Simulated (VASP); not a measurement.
The system is Al3GaN4.

```
Al Ga N
1.0
     3.35223    0.00000    0.00000
     0.00000    3.35223    0.00000
     0.00000    0.00000    9.48153
Al Ga N
3 1 4
Direct
  0.00000 0.00000 0.00000
  0.50000 0.50000 0.25000
  0.50000 0.50000 0.75000
  0.00000 0.00000 0.50000
  0.00000 0.00000 0.75000
  0.50000 0.50000 0.00000
  0.00000 0.00000 0.25000
  0.50000 0.50000 0.50000
```

* Program: VASP 6.6.1
* Task: relaxation of cell and atoms
* Functional: PBE
* Potentials or basis: VASP PAW PBE potentials, release 64 (Al, Ga_d, N)
* Cutoff: 600 eV
* k mesh: 6 × 6 × 2
* Occupations: gaussian, width 0.1 eV
* Spin: no spin polarisation

At the start: pressure -40.5 GPa; volume 13.32 Å³/atom.

Question: How do energy, volume and symmetry change on relaxing?

Answer: Over 9 steps the energy falls by 853.1 meV/atom and the volume is 8.78 Å³/atom (-34.1 %); space group P4/mmm (No. 123, to 0.05 Å).

The path:
| step | energy change (eV) | largest force (eV/Å) | pressure (GPa) | volume (Å³) |
| --- | --- | --- | --- | --- |
| 1 | 0.0000 | 0.4263 | -40.48 | 106.55 |
| 2 | -6.0541 | 0.5544 | 34.85 | 62.63 |
| 3 | -6.7967 | 0.5152 | 0.02 | 70.17 |
| 4 | -6.7927 | 0.5183 | 2.28 | 69.54 |
| 5 | -6.8132 | 0.2995 | -2.01 | 70.75 |
| 6 | -6.8135 | 0.2931 | -1.52 | 70.61 |
| 7 | -6.8240 | 0.1130 | -0.19 | 70.22 |
| 8 | -6.8247 | 0.0569 | 0.27 | 70.10 |
| 9 | -6.8249 | 0.0348 | -0.20 | 70.22 |

Final structure:
```cif
data_structure
_symmetry_space_group_name_H-M 'P 1'
_symmetry_Int_Tables_number 1
_cell_length_a 2.9165
_cell_length_b 2.9165
_cell_length_c 8.2556
_cell_angle_alpha 90.000
_cell_angle_beta 90.000
_cell_angle_gamma 90.000
_cell_volume 70.22
loop_
_atom_site_label
_atom_site_type_symbol
_atom_site_fract_x
_atom_site_fract_y
_atom_site_fract_z
_atom_site_occupancy
Al1 Al 0.00000 0.00000 0.00000 1
Al2 Al 0.50000 0.50000 0.24559 1
Al3 Al 0.50000 0.50000 0.75441 1
Ga1 Ga 0.00000 0.00000 0.50000 1
N1 N 0.00000 0.00000 0.75618 1
N2 N 0.50000 0.50000 0.00000 1
N3 N 0.00000 0.00000 0.24382 1
N4 N 0.50000 0.50000 0.50000 1
```

Caveat: the volume moved by over 15 % at a fixed basis, so the end points are rough.

The PBE cell relaxation behind this (8 atoms in its input) took 6.4 min (wall time) on one MPI rank of Intel Xeon Platinum 8488C (Sapphire Rapids). The command was `mpirun -np 1 vasp_std > vasp.out`. The host was shared, so the time is rough.
